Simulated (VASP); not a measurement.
B, 5 atoms in the cell. The structure is cubic, space group Pm-3m (No. 221). Conventional cell: a = 3.377 Å, b = 3.377 Å, c = 3.377 Å, α = 90.00°, β = 90.00°, γ = 90.00°. B (site symmetry m-3m) has 20 B at 2.39 to 2.92 Å within 3.2 Å. Within 2.2 Å of B (site symmetry m-3m) lie 6 B at 1.69 Å. B (site symmetry 4/mmm) has 2 B at 1.69 Å within 2.2 Å. This isn't the form of B at room conditions, which is rhombohedral.

| Quantity | Value |
| --- | --- |
| Program | VASP 6.6.1 |
| Task | single point |
| Functional | PBE |
| Potentials or basis | VASP PAW PBE potentials, release 64 (B) |
| Cutoff | 420 eV |
| k mesh | 12 × 12 × 12 |
| Occupations | gaussian, width 0.1 eV |
| Spin | no spin polarisation |
| Dipole correction | no |
| k mesh for the DOS | 18 × 18 × 18 |
| Occupations for the DOS | tetrahedron |
| Further INCAR settings | ALGO = Normal; EDIFF = 1e-06 |

Potentials or basis: VASP PAW PBE potentials, release 64 (B).

The run is started by

```sh
$ cat potpaw_PBE.64/B/POTCAR > POTCAR
$ cp INCAR.step1 INCAR
$ cp KPOINTS.step1 KPOINTS
$ mpirun -np 1 vasp_std > vasp.out
$ cp INCAR.step2 INCAR
$ cp KPOINTS.step2 KPOINTS
$ mpirun -np 1 vasp_std > vasp.out
```

Hardware: 1 thread of Intel Xeon 8481C, on a shared host.

Task: Estimate the wall time of this run.

Result: It took 54 s on 1 thread of Intel Xeon 8481C, on a shared host, peak memory 0.17 GiB. Counts: k points 220.
